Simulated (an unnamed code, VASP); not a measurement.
TiO2 in VASP and in the unnamed code

```
O Ti
1.0
     5.90853    0.00000    0.00000
     0.00000    6.51694    0.00000
     0.00000    0.00000   24.11416
O Ti
16 8
Direct
  0.00000 0.00000 0.33176
  0.50000 0.00000 0.33176
  0.25000 0.30438 0.38462
  0.75000 0.30438 0.38462
  0.25000 0.69562 0.38462
  0.75000 0.69562 0.38462
  0.00000 0.00000 0.43749
  0.50000 0.00000 0.43749
  0.99995 0.50002 0.46138
  0.50000 0.50004 0.46135
  0.25003 0.81162 0.52496
  0.75007 0.81159 0.52498
  0.25007 0.18850 0.52496
  0.75002 0.18852 0.52498
  0.00029 0.50003 0.56803
  0.49992 0.50009 0.56803
  0.00000 0.50000 0.38462
  0.50000 0.50000 0.38462
  0.25000 0.00000 0.38462
  0.75000 0.00000 0.38462
  0.00005 0.00011 0.51225
  0.50003 0.00003 0.51225
  0.24991 0.50008 0.52361
  0.75023 0.50006 0.52380
```

Alike in both runs: task single point; functional PBE; dispersion D3(BJ); k mesh 3 × 3 × 1; occupations gaussian, width 0.05 eV; no spin polarisation.

```csv
,VASP,unnamed code
version,VASP 6.6.1,unnamed code
potentials or method,"VASP PAW PBE potentials, release 64 (O, Ti_sv)","scalar-relativistic, plane waves, PAW"
plane-wave cutoff (eV),520,420
valence electrons in the cell,192,192
```

```csv
,VASP,unnamed code,unnamed code less VASP
gap on the k mesh at the Fermi level (eV),1.74,1.76,+0.015
least direct gap on the mesh (eV),1.74,1.76,+0.015
rms of the force components (eV/Å),1.181,1.194,+0.0131
```

Run times:

- unnamed code: 23 s of wall time on 8 threads of an Intel Xeon at 2.5 GHz (Skylake/Cascade Lake), started by `dft run input.yaml --threads 8 --pin off --max-ram 20480MiB --backend cpu --events-out ev --progress --plain --runs-dir out`.

Each time is that of a single run on a shared host, so it is rough. A time includes anything else that the run computed. The unnamed code was a development build.
